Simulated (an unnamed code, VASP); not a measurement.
# One calculation of BaAlSiH, two programs

File INCAR:

```
SYSTEM = BaAlSiH
PREC = Accurate
ENCUT = 520
EDIFF = 1E-6
ISMEAR = 0
SIGMA = 0.05
LREAL = .False.
LASPH = .True.
NELM = 100
ALGO = Normal
ISIF = 2
LWAVE = .False.
LCHARG = .True.
GGA = CA
LELF = .True.
LVHAR = .True.
NBANDS = 17
```

The input KPOINTS:

```
Automatic mesh
0
Gamma
  9 9 6
  0 0 0
```

Contents of POSCAR:

```
BaAlSiH
1.0
    4.3342275204      0.0000000000      0.0000000000
   -2.1671137602      3.7535511384      0.0000000000
    0.0000000000      0.0000000000      5.2625520000
Ba Al Si H
1 1 1 1
Direct
    1.0000000000      0.0000000000      0.0004360000
    0.6400252286      0.2800504573      0.4652480000
    0.3333333333      0.6666666667      0.5423070000
    0.6666666667      0.3333333333      0.1349100000
```

Input for the unnamed code:

```yaml
crystal:
  lattice:
    - [4.3342275204, 0.0, 0.0]
    - [-2.1671137602, 3.7535511384, 0.0]
    - [0.0, 0.0, 5.262552]
  atoms:
    - { symbol: Ba, position: [1.0, 0.0, 0.000436] }
    - { symbol: Al, position: [0.6400252286, 0.2800504573, 0.465248] }
    - { symbol: Si, position: [0.3333333333, 0.6666666667, 0.542307] }
    - { symbol: H, position: [0.6666666667, 0.3333333333, 0.13491] }
basis:
  ecutwfc: 420
kpoints:
  mp_grid: { grid: [9, 9, 6] }
hamiltonian:
  xc: lda
scf:
  occupations: { method: gaussian, width: 0.05 }
output:
  forces: true
  stress: true
  eigenvalues: true
```

Change from the starting cell: all Al atoms moved -0.200 Å, as atom 2 along Cartesian [0 1 0].

Alike in both runs: task single point; functional LDA; k mesh 9 × 9 × 6; occupations gaussian, width 0.05 eV; no spin polarisation.

|  | VASP | unnamed code |
| --- | --- | --- |
| version | VASP 6.6.1 | unnamed code |
| potentials or method | VASP PAW LDA potentials, release 64 (Ba_sv, Al, Si, H), cutoff 520 eV | scalar-relativistic, plane waves, PAW |
| valence electrons in the cell | 18 | 18 |

```csv
,VASP,unnamed code,unnamed code less VASP
gap on the k mesh at the Fermi level (eV),0.26,0.27,+0.008
least direct gap on the mesh (eV),1.13,1.10,-0.024
pressure (GPa),-2.5,-2.9,-0.42
"traceless stress, the component that is largest in VASP (GPa)",1.33,1.31,-0.024
rms of the force components (eV/Å),0.692,0.690,-0.0026
```

LDA's correlation is that of Perdew and Zunger in VASP and of Perdew and Wang (1992) in the unnamed code. Atom by atom the forces differ by 0.010 eV/Å (rms over components).

Spin-orbit coupling is off throughout.
